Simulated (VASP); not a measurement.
Crystal: BaTiO3.

```
Ba Ti O
1.0
     2.84826    1.64444    2.33556
    -2.84826    1.64444    2.33556
     0.00000   -3.28888    2.33556
Ba Ti O
1 1 3
Direct
  0.00015 0.00015 0.00015
  0.50015 0.50015 0.50015
  0.50015 0.00015 0.50015
  0.50015 0.50015 0.00015
  0.00015 0.50015 0.50015
```

```yaml
Program: VASP 6.6.1
Task: relaxation of cell and atoms
Functional: PBEsol
Potentials_or_basis: VASP PAW PBE potentials, release 64 (Ba_sv, Ti_sv, O)
Cutoff: 600 eV
k_mesh: 3 × 3 × 3
Occupations: gaussian, width 0.02 eV
Spin: no spin polarisation
```

At the start: pressure -6.0 GPa; volume 13.13 Å³/atom.

Q: Where does the relaxation end?

A: Over 8 steps the energy falls by 9.1 meV/atom and the volume is 12.66 Å³/atom (-3.6 %); space group Pm-3m (No. 221, to 0.1 Å) before and after.

Step by step:
| step | energy change (eV) | largest force (eV/Å) | pressure (GPa) | volume (Å³) |
| --- | --- | --- | --- | --- |
| 1 | 0.0000 | 0.0000 | -5.95 | 65.64 |
| 2 | -0.0009 | 0.0000 | 6.77 | 61.11 |
| 3 | -0.0454 | 0.0000 | -0.02 | 63.30 |
| 4 | -0.0454 | 0.0000 | 0.11 | 63.25 |
| 5 | -0.0456 | 0.0000 | 0.10 | 63.26 |
| 6 | -0.0456 | 0.0000 | 0.09 | 63.26 |
| 7 | -0.0456 | 0.0000 | -0.08 | 63.32 |
| 8 | -0.0456 | 0.0000 | 0.00 | 63.29 |

Final structure:
```xyz
5
Lattice="2.8180 1.6270 2.3009 -2.8180 1.6270 2.3009 0.0000 -3.2539 2.3009" Properties=species:S:1:pos:R:3 pbc="T T T"
Ba    0.0000    0.0000    0.0010
Ti    0.0000    0.0000    3.4523
O     1.4090   -0.8135    2.3019
O     0.0000    1.6270    2.3019
O    -1.4090   -0.8135    2.3019
```

Caveat: the k points lie up to 0.53 Å⁻¹ apart in the final cell; the PAW data sets were made with another functional, which shifts forces and pressure a little.

Run time: the PBEsol cell relaxation behind this (5 atoms in its input) took 92 s of wall time on one MPI rank of Intel Xeon (Emerald Rapids). The command was `mpirun -np 1 vasp_std > vasp.out`. The host was shared with other jobs.
